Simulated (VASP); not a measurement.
## TiSe: single point with PBE

Crystal: TiSe.

```
Ti Se
1.0
     5.20703    0.00000    0.00000
    -2.60352    4.50942    0.00000
     0.00000    0.00000    7.96194
Ti Se
3 3
Direct
  0.50000 0.00000 0.50000
  0.00000 0.50000 0.50000
  0.50000 0.50000 0.50000
  0.00000 0.00000 0.14701
  0.00000 0.00000 0.85299
  0.00000 0.00000 0.50000
```

The cell was generated, and may not be a known phase.

```
Program                : VASP 6.6.1
Task                   : single point
Functional             : PBE
Potentials or basis    : VASP PAW PBE potentials, release 64 (Ti_sv, Se)
Cutoff                 : 500 eV
k mesh                 : 12 × 12 × 4
Occupations            : gaussian, width 0.1 eV
Spin                   : no spin polarisation
Dipole correction      : no
Further INCAR settings : ALGO = Normal; EDIFF = 1e-06; NBANDS = 36
```

| Quantity | Value |
| --- | --- |
| Pressure | 0.0 GPa |
| Largest force | 0.009 eV/Å |
| Band gap on the k mesh | zero (bands 27 and 28 overlap by 0.51 eV) |

Forces on the atoms (eV/Å):
```
Ti   0.000  0.000  0.000
Ti   0.000  0.000  0.000
Ti   0.000  0.000  0.000
Se   0.000  0.000  0.009
Se   0.000  0.000 -0.009
Se   0.000  0.000  0.000
```

Levels at points of the mesh, in eV from the Fermi level:
```tsv
k point	band 24	band 25	band 26	band 27	band 28	band 29	band 30	band 31
(0.00, 0.00, 0.00)	-1.71	-1.40	-1.38	-1.38	-0.11	0.50	0.50	1.41
(0.50, 0.00, 0.00)	-1.12	-0.83	-0.33	-0.12	0.27	0.57	0.61	0.90
(0.00, 0.00, 0.50)	-1.40	-0.47	-0.41	-0.37	-0.37	-0.14	-0.14	1.32
(0.50, 0.00, 0.50)	-0.74	-0.44	-0.22	-0.14	0.17	0.27	0.35	0.71
```

Run time: 11 min on 1 thread of Oxide Virtual Turin-like Processor, with other jobs on the host, peak memory 0.44 GiB.
